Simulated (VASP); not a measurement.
# SbTe2I (P6/mmm) in VASP: single point with PBE

Aim: the single point of SbTe2I with PBE.

All numbers are computed with VASP 6.6.1; they aren't measurements. Logs are shortened: lines on timing, memory, paths and dates and some standing lists are left out, and cuts for length are marked.

**1. The cell of the first run**

The structure is hexagonal, space group P6/mmm (No. 191). Conventional cell: a = 5.536 Å, b = 5.536 Å, c = 6.102 Å, α = 90.00°, β = 90.00°, γ = 120.00°. Sb (site symmetry 6/mmm) has 2 I at 3.05 Å and 6 Te at 3.20 Å within 4.0 Å. Te (site symmetry -6m2) has 3 Te at 3.20 Å and 3 Sb at 3.20 Å within 4.2 Å. Within 4.0 Å of I (site symmetry 6/mmm) lie 2 Sb at 3.05 Å.

**2. Single point, PBE**

POSCAR reads:

```
SbTe2I
1.0
    5.5362274604      0.0000000000      0.0000000000
   -2.7681137302      4.7945136218      0.0000000000
    0.0000000000      0.0000000000      6.1021949305
Sb Te I
1 2 1
Direct
    0.0000000000      0.0000000000      0.0000000000
    0.3333333333      0.6666666667      0.0000000000
    0.6666666667      0.3333333333      0.0000000000
    0.0000000000      0.0000000000      0.5000000000
```

INCAR.step1 reads:

```
  PREC = Accurate
  ENCUT = 520
  EDIFF = 1E-6
  ISMEAR = 0
  SIGMA = 0.1
  LREAL = False
  LASPH = True
  NELM = 100
  ALGO = Normal
  ISIF = 2
  LWAVE = False
  LCHARG = True
  GGA = PE
  NBANDS = 20
```

KPOINTS.step1 reads:

```
Automatic mesh
0
Gamma
  12 12 8
```

INCAR.step2 reads:

```
  PREC = Accurate
  ENCUT = 520
  EDIFF = 1E-6
  ISMEAR = -5
  SIGMA = 0.1
  LREAL = False
  LASPH = True
  NELM = 100
  ALGO = Normal
  ISIF = 2
  LWAVE = False
  LCHARG = False
  GGA = PE
  LORBIT = 11
  NBANDS = 20
  NEDOS = 1001
  ICHARG = 11
```

KPOINTS.step2 reads:

```
Automatic mesh
0
Gamma
  18 18 12
```

Potentials or basis: VASP PAW PBE potentials, release 64 (Sb, Te, I).

Launch:

```bash
$ cat potpaw_PBE.64/Sb/POTCAR potpaw_PBE.64/Te/POTCAR potpaw_PBE.64/I/POTCAR > POTCAR
$ cp INCAR.step1 INCAR
$ cp KPOINTS.step1 KPOINTS
$ mpirun -np 1 vasp_std > vasp.out
$ cp INCAR.step2 INCAR
$ cp KPOINTS.step2 KPOINTS
$ mpirun -np 1 vasp_std > vasp.out
```

OUTCAR:

```text
PREC = Accurate
   ENCUT = 520
   EDIFF = 1E-6
   ISMEAR = -5
   LREAL = False
   LASPH = True
   NELM = 100
   ISIF = 2
   GGA = PE
   LORBIT = 11
   ICHARG = 11

 ion  position               nearest neighbor table
   1  0.000  0.000  0.000-   4 3.05   4 3.05   2 3.20   3 3.20   2 3.20   3 3.20   3 3.20   2 3.20

   2  0.333  0.667  0.000-   3 3.20   3 3.20   1 3.20   1 3.20   1 3.20   3 3.20
   3  0.667  0.333  0.000-   2 3.20   2 3.20   1 3.20   1 3.20   1 3.20   2 3.20
   4  0.000  0.000  0.500-   1 3.05   1 3.05

  LATTYP: Found a hexagonal cell.
 ALAT       =     5.5362274604
 C/A-ratio  =     1.1022298080

  Lattice vectors:

 A1 = (   5.5362274604,   0.0000000000,   0.0000000000)
 A2 = (  -2.7681137302,   4.7945136218,   0.0000000000)
 A3 = (   0.0000000000,   0.0000000000,   6.1021949305)

Analysis of symmetry for initial positions (statically):
=====================================================================
 Subroutine PRICEL returns:
 Original cell was already a primitive cell.

 Routine SETGRP: Setting up the symmetry group for a
 hexagonal supercell.

 Subroutine GETGRP returns: Found 24 space group operations
 (whereof 24 operations were pure point group operations)
 out of a pool of 24 trial point group operations.

The static configuration has the point symmetry D_6h.

Analysis of symmetry for dynamics (positions and initial velocities):
=====================================================================
 Subroutine PRICEL returns:
 Original cell was already a primitive cell.

 Routine SETGRP: Setting up the symmetry group for a
 hexagonal supercell.

 Subroutine GETGRP returns: Found 24 space group operations
 (whereof 24 operations were pure point group operations)
 out of a pool of 24 trial point group operations.

The dynamic configuration has the point symmetry D_6h.

 Subroutine INISYM returns: Found 24 space group operations
 (whereof 24 operations are pure point group operations),
 and found     1 'primitive' translations

----------------------------------------------------------------------------------------

                                     Primitive cell

  volume of cell :     161.9737

  direct lattice vectors                    reciprocal lattice vectors
     5.536227460  0.000000000  0.000000000     0.180628417  0.104285865  0.000000000
    -2.768113730  4.794513622  0.000000000     0.000000000  0.208571730  0.000000000
     0.000000000  0.000000000  6.102194930     0.000000000  0.000000000  0.163875460

  length of vectors
     5.536227460  5.536227460  6.102194930     0.208571730  0.208571730  0.163875460

  position of ions in fractional coordinates (direct lattice)
     0.000000000  0.000000000  0.000000000
     0.333333333  0.666666667  0.000000000
     0.666666667  0.333333333  0.000000000
     0.000000000  0.000000000  0.500000000

  ion indices of the primitive-cell ions
   primitive index   ion index
                 1           1
                 2           2
                 3           3
                 4           4

----------------------------------------------------------------------------------------

 KPOINTS: Automatic mesh

Automatic generation of k-mesh.
 Grid dimensions read from file:
 generate k-points for:   18   18   12

 Generating k-lattice:

  Cartesian coordinates                     Fractional coordinates (reciprocal lattice)
     0.010034912  0.005793659  0.000000000     0.055555556  0.000000000  0.000000000
     0.000000000  0.011587318  0.000000000     0.000000000  0.055555556  0.000000000
     0.000000000  0.000000000  0.013656288     0.000000000  0.000000000  0.083333333

  Length of vectors
     0.011587318  0.011587318  0.013656288

  Shift w.r.t. Gamma in fractional coordinates (k-lattice)
     0.000000000  0.000000000  0.000000000

 TETIRR: Found   3954 inequivalent tetrahedra from    23328

 Subroutine IBZKPT returns following result:
 ===========================================

 Found    259 irreducible k-points:

 Following reciprocal coordinates:
            Coordinates               Weight
  0.000000  0.000000  0.000000      1.000000
  0.055556  0.000000  0.000000      6.000000
  0.111111  0.000000  0.000000      6.000000
  0.166667  0.000000  0.000000      6.000000
  0.222222  0.000000  0.000000      6.000000
  0.277778  0.000000  0.000000      6.000000
[... 16 lines left out ...]
  0.333333  0.111111  0.000000     12.000000
  0.388889  0.111111  0.000000     12.000000
 [... further k-points ...]
   k-points           NKPTS =    259   k-points in BZ     NKDIM =    259   number of bands    NBANDS=     20
   number of dos      NEDOS =   1001   number of ions     NIONS =      4
   total plane-waves  NPLWV =  84672
   dimension x,y,z NGX =    42 NGY =   42 NGZ =   48
   dimension x,y,z NGXF=    84 NGYF=   84 NGZF=   96
   ions per type =               1   2   1
   NGX,Y,Z   is equivalent  to a cutoff of  12.61, 12.61, 13.08 a.u.
   NGXF,Y,Z  is equivalent  to a cutoff of  25.22, 25.22, 26.15 a.u.
 SYSTEM =  unknown system
   PREC   = accura    normal or accurate (medium, high low for compatibility)
   ISTART =      0    job   : 0-new  1-cont  2-samecut
   ICHARG =     11    charge: 1-file 2-atom 10-const
   ISPIN  =      1    spin polarized calculation?
   LNONCOLLINEAR =      F non collinear calculations
   LSORBIT =      F    spin-orbit coupling
   LASPH  =      T    aspherical Exc in radial PAW
   ENCUT  =  520.0 eV  38.22 Ry    6.18 a.u.  10.29 10.29 11.35*2*pi/ulx,y,z
   NELM   =    100;   NELMIN=  2; NELMDL=  0     # of ELM steps
   EDIFF  = 0.1E-05   stopping-criterion for ELM
   LREAL  =      F    real-space projection
   EDIFFG = 0.1E-04   stopping-criterion for IOM
   NSW    =      0    number of steps for IOM
   IBRION =     -1    ionic relax: 0-MD 1-quasi-New 2-CG
   NFREE  =      0    steps in history (QN), initial steepest desc. (CG)
   ISIF   =      2    stress and relaxation
   ISYM   =      2    0-nonsym 1-usesym 2-fastsym
   POTIM  = 0.5000    time-step for ionic-motion
   TEBEG  =    0.0;   TEEND  =   0.0 temperature during run
   PSTRESS=    0.0 pullay stress
   NELECT =      24.0000    total number of electrons
   NUPDOWN=      -1.0000    fix difference up-down
   EMIN   =  10.00;   EMAX   =-10.00  energy-range for DOS
   EFERMI =   0.00;   METHOD = LEGACY
   ISMEAR =    -5;   SIGMA  =   0.10  broadening in eV -4-tet -1-fermi 0-gaus
   EFERMI_NEDOS =   21; number of points for ismear=-14 and -15
   IALGO  =     38    algorithm
   IMIX   =      4    mixing-type and parameters
     AMIX     =   0.40;   BMIX     =  1.00
     AMIX_MAG =   1.60;   BMIX_MAG =  1.00
  volume/ion in A,a.u.               =      40.49       273.26
  Fermi-wavevector in a.u.,A,eV,Ry     =   0.866291  1.637052 10.210626  0.750460
  Thomas-Fermi vector in A             =   1.984658
   LORBIT       =     11    0 simple, 1 ext, 2 COOP (PROOUT), +10 PAW based schemes
   GGA     = PE    functional components
   LHFCALC =     F    Hartree Fock is set to
   AEXX    =    0.0000 exact exchange contribution
   IVDW    =     0    specifies the selected vdW correction
   LEPSILON=     F    determine dielectric tensor
   LRPA    =     F    only Hartree local field effects (RPA)
 non-spin polarized calculation
 Fermi weights with tetrahedron method with Bloechl corrections
  energy-cutoff  :      520.00
  volume of cell :      161.97
 maximum number of plane-waves:      4421
 NGX is ok and might be reduce to    42

 number of electron      24.0000004 magnetization

 Free energy of the ion-electron system (eV)
  ---------------------------------------------------
  ext. energy  EPLUGINS =         0.00000000
  ---------------------------------------------------
  free energy    TOTEN  =       -11.30843593 eV

  energy without entropy =      -11.30843593  energy(sigma->0) =      -11.30843593

 E-fermi :   3.3969     XC(G=0):  -8.0645

 val. band max:        3.4410193479   @ k =   0.3889   0.0556   0.4167
 cond. band min:       3.3279150367   @ k =   0.2778   0.2778   0.5000
 fundamental gap:     -0.1131043111
 Fermi energy:         3.3968876298

 k-point     1 :       0.0000    0.0000    0.0000
  band No.  band energies     occupation
      1      -9.4993      2.00000
      2      -8.1919      2.00000
      3      -5.6403      2.00000
      4      -4.1000      2.00000
      5      -1.3454      2.00000
      6      -0.2148      2.00000
[... 12 lines left out ...]
     19       8.8919      0.00000
     20      10.0013      0.00000

 k-point     2 :       0.0556    0.0000    0.0000
  band No.  band energies     occupation
      1      -9.4839      2.00000
      2      -8.1909      2.00000
      3      -5.6748      2.00000
      4      -4.1420      2.00000
      5      -1.3364      2.00000
      6      -0.4947      2.00000
[... 12 lines left out ...]
     19       8.8793      0.00000
     20      10.1138      0.00000

 k-point     3 :       0.1111    0.0000    0.0000
  band No.  band energies     occupation
      1      -9.4384      2.00000
      2      -8.1877      2.00000
      3      -5.7751      2.00000
      4      -4.2611      2.00000
      5      -1.3101      2.00000
      6      -0.7980      2.00000
[... 12 lines left out ...]
     19       8.8943      0.00000
     20      10.3704      0.00000

 k-point     4 :       0.1667    0.0000    0.0000
  band No.  band energies     occupation
      1      -9.3647      2.00000
      2      -8.1813      2.00000
      3      -5.9338      2.00000
      4      -4.4343      2.00000
      5      -1.2686      2.00000
      6      -1.0655      2.00000
[... 429 lines left out ...]
 k-point    23 :       0.3333    0.1111    0.0000
  band No.  band energies     occupation
      1      -8.8964      2.00000
      2      -8.0395      2.00000
      3      -6.9142      2.00000
      4      -5.2209      2.00000
      5      -1.3813      2.00000
      6      -1.0365      2.00000
[... 12 lines left out ...]
     19       9.8728      0.00000
     20       9.9353      0.00000

 k-point    24 :       0.3889    0.1111    0.0000
  band No.  band energies     occupation
      1      -8.8259      2.00000
      2      -7.9682      2.00000
      3      -7.1060      2.00000
      4      -5.2910      2.00000
      5      -1.4395      2.00000
      6      -1.0049      2.00000
[... 12 lines left out ...]
     19      10.0384      0.00000
     20      10.2155      0.00000

 [... further k-points ...]
[... 5 lines left out ...]
  --------------------------------------------------------------------------------------
  -------------------------------------------------------------------------------------
  Total       -0.2044685     -0.2044685      0.4511437     -0.0000000     -0.0000000      0.0000000
  in kB       -2.0225185     -2.0225185      4.4625273     -0.0000000     -0.0000000      0.0000000
  external PRESSURE =       0.1391635 kB  Pullay stress =       0.0000000 kB

 VOLUME and BASIS-vectors are now :
 -----------------------------------------------------------------------------
  energy-cutoff  :      520.00
  volume of cell :      161.97
      direct lattice vectors                 reciprocal lattice vectors
     5.536227460  0.000000000  0.000000000     0.180628417  0.104285865  0.000000000
    -2.768113730  4.794513622  0.000000000     0.000000000  0.208571730  0.000000000
     0.000000000  0.000000000  6.102194930     0.000000000  0.000000000  0.163875460

 POSITION                                       TOTAL-FORCE (eV/Angst)
 -----------------------------------------------------------------------------------
      0.00000      0.00000      0.00000        -0.000000     -0.000000      0.000000
     -0.00000      3.19634      0.00000        -0.000000      0.000000      0.000000
      2.76811      1.59817      0.00000         0.000000      0.000000      0.000000
      0.00000      0.00000      3.05110        -0.000000     -0.000000      0.000000
 -----------------------------------------------------------------------------------
    total drift:                               -0.000000     -0.000000      0.000000

  FREE ENERGIE OF THE ION-ELECTRON SYSTEM (eV)
  ---------------------------------------------------
  free  energy   TOTEN  =       -11.3084359310 eV

  energy  without entropy=      -11.3084359310  energy(sigma->0) =      -11.30843593

 total charge

# of ion       s       p       d       tot
------------------------------------------
    1        1.277   0.941   0.048   2.266
    2        1.429   1.807   0.037   3.274
    3        1.429   1.807   0.037   3.274
    4        1.518   2.734   0.014   4.266
--------------------------------------------------
tot          5.654   7.290   0.137  13.080
```

Run time: 13 min. Hardware: 1 thread of Intel Xeon Platinum 8259CL at 2.50GHz (Skylake/Cascade Lake), shared host; peak memory 0.95 GiB.

Results:

- Valence electrons inside the program's atomic spheres: Sb 2.27; Te 3.27; I 4.27

Caveat: spin-orbit coupling is left out, which moves the levels of the heavy elements.
